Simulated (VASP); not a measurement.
# In2SiS (P6/mmm) in VASP: further runs, part 2 of 2

VASP 6.6.1. The steps go on from the part before.

## Step 3: Relaxation of cell and atoms, PBE

This run uses another cell than the first one, of 24.57 Å³/atom.

File INCAR:

```
SYSTEM = In2SiS
PREC = Accurate ; ENCUT = 500
EDIFF = 1E-7 ; ISMEAR = 0
SIGMA = 0.15 ; LREAL = .FALSE.
LASPH = .TRUE. ; NELM = 120
ALGO = Normal ; ISIF = 3
LWAVE = .FALSE. ; LCHARG = .FALSE.
GGA = PE ; IBRION = 2
NSW = 36 ; EDIFFG = -0.08
GGA_COMPAT = .FALSE. ; NELMIN = 4
```

File KPOINTS:

```
Automatic mesh
0
G
  4 4 3
  0 0 0
```

File POSCAR:

```
In2SiS
1.0
    4.4604026100      0.0000000000      0.0000000000
   -2.2302013000      3.8628219700      0.0000000000
    0.0000000000      0.0000000000      5.7031889400
In Si S
2 1 1
Direct
    0.3333333300      0.6666666700      0.5000000000
    0.6666666700      0.3333333300      0.5000000000
    0.0000000000      0.0000000000      0.0000000000
    0.0000000000      0.0000000000      0.5000000000
```

Potentials or basis: VASP PAW PBE potentials, release 64 (In_d, Si, S).

Run with:

```bash
$ cat potpaw_PBE.64/In_d/POTCAR potpaw_PBE.64/Si/POTCAR potpaw_PBE.64/S/POTCAR > POTCAR
$ mpirun -np 1 vasp_std > vasp.out
```

OUTCAR:

```text
SYSTEM = In2SiS
   PREC = Accurate
   ENCUT = 500
   EDIFF = 1E-7
   ISMEAR = 0
   LREAL = .FALSE.
   LASPH = .TRUE.
   NELM = 120
   ISIF = 3
   GGA = PE
   IBRION = 2
   NSW = 36
   EDIFFG = -0.08
   NELMIN = 4

 ion  position               nearest neighbor table
   1  0.333  0.667  0.500-   4 2.58   2 2.58   2 2.58   4 2.58   4 2.58   2 2.58
   2  0.667  0.333  0.500-   4 2.58   1 2.58   1 2.58   4 2.58   4 2.58   1 2.58
   3  0.000  0.000  0.000-   4 2.85   4 2.85
   4  0.000  0.000  0.500-   1 2.58   2 2.58   1 2.58   2 2.58   2 2.58   1 2.58   3 2.85   3 2.85

  LATTYP: Found a hexagonal cell.
 ALAT       =     4.4604026100
 C/A-ratio  =     1.2786264915

  Lattice vectors:

 A1 = (   4.4604026100,   0.0000000000,   0.0000000000)
 A2 = (  -2.2302013000,   3.8628219700,   0.0000000000)
 A3 = (   0.0000000000,   0.0000000000,   5.7031889400)

[... 166 lines left out ...]

 val. band max:        6.0051268692   @ k =   0.2500   0.2500   0.3333
 cond. band min:       6.2648465775   @ k =   0.2500   0.2500   0.0000
 fundamental gap:      0.2597197083
 Fermi energy:         6.1444743579

 k-point     1 :       0.0000    0.0000    0.0000
  band No.  band energies     occupation
      1     -10.2463      2.00000
      2      -9.0104      2.00000
      3      -9.0104      2.00000
      4      -8.8806      2.00000
      5      -8.8806      2.00000
      6      -8.8529      2.00000
[... 454 lines left out ...]
--------------------------------------- Ionic step        8  -------------------------------------------

 number of electron      36.0000035 magnetization

 Free energy of the ion-electron system (eV)
  ---------------------------------------------------
  ext. energy  EPLUGINS =         0.00000000
  ---------------------------------------------------
  free energy    TOTEN  =       -12.82316161 eV

  energy without entropy =      -12.80428081  energy(sigma->0) =      -12.81372121

 E-fermi :   4.0982     XC(G=0):  -8.5930

 val. band max:        4.0752484931   @ k =   0.0000   0.0000   0.3333
 cond. band min:       4.1939778801   @ k =   0.5000  -0.0000   0.3333
 fundamental gap:      0.1187293870
 Fermi energy:         4.0982315083

 k-point     1 :       0.0000    0.0000    0.0000
  band No.  band energies     occupation
      1     -10.6801      2.00000
      2     -10.5924      2.00000
      3     -10.5924      2.00000
      4     -10.5524      2.00000
      5     -10.5524      2.00000
      6     -10.4808      2.00000
[... 220 lines left out ...]
  FREE ENERGIE OF THE ION-ELECTRON SYSTEM (eV)
  ---------------------------------------------------
  free  energy   TOTEN  =       -12.8231616052 eV

  energy  without entropy=      -12.8042808136  energy(sigma->0) =      -12.81372121

 reached required accuracy - stopping structural energy minimisation
```

Wall time 3.2 min (1 thread of Intel Xeon (Emerald Rapids), shared host); peak memory 0.24 GiB.

What came out:

* Free energy: -12.8232 eV
* Relaxed volume: 31.03 Å³/atom
* Relaxed cell: a = 5.490 Å, b = 5.490 Å, c = 4.756 Å, α = 90.00°, β = 90.00°, γ = 120.00°
* Space group after relaxing (to 0.1 Å): P6/mmm (No. 191)
* Energy gained by relaxing: 1028.3 meV/atom
* Ionic steps: 8
* Pressure after relaxing: -0.3 GPa
* Band gap on the k mesh: zero (bands 18 and 19 overlap by 1.57 eV)

Step by step:
```
step  energy change (eV)  largest force (eV/Å)  pressure (GPa)  volume (Å³)
   1              0.0000                0.0000           21.49        98.26
   2             -3.6029                0.0000           -3.90       148.37
   3             -3.5498                0.0000           -1.86       135.27
   4             -3.6227                0.0000           -3.30       143.11
   5             -4.0533                0.0000           -1.87       131.72
   6             -4.0917                0.0000           -1.11       128.41
   7             -4.0925                0.0000           -0.95       127.80
   8             -4.1131                0.0000           -0.25       124.13
```

Final structure:
```xyz
4
Lattice="5.4900 0.0000 0.0000 -2.7450 4.7545 0.0000 0.0000 0.0000 4.7557" Properties=species:S:1:pos:R:3 pbc="T T T"
In    0.0000    3.1696    2.3779
In    2.7450    1.5848    2.3779
Si    5.4900    0.0000    0.0000
S     5.4900    0.0000    2.3779
```

Levels at points of the mesh, in eV from the Fermi level:
```tsv
k point	band 14	band 15	band 16	band 17	band 18	band 19	band 20	band 21	band 22
(0.00, 0.00, 0.00)	-5.04	-3.78	-3.78	-1.58	-0.31	-0.31	1.75	1.78	1.78
(0.50, 0.00, 0.00)	-5.15	-4.39	-4.22	-1.04	1.01	1.51	1.58	2.06	2.28
```

Caveat: the k points lie up to 0.44 Å⁻¹ apart in the final cell, too coarse for converged energies and pressures of a metal; the volume moved by over 15 % at a fixed basis, so the end points are rough; spin-orbit coupling is left out, which moves the levels of the heavy elements.

The gap in the log of VASP goes by the Fermi energy; the results here count the filled bands.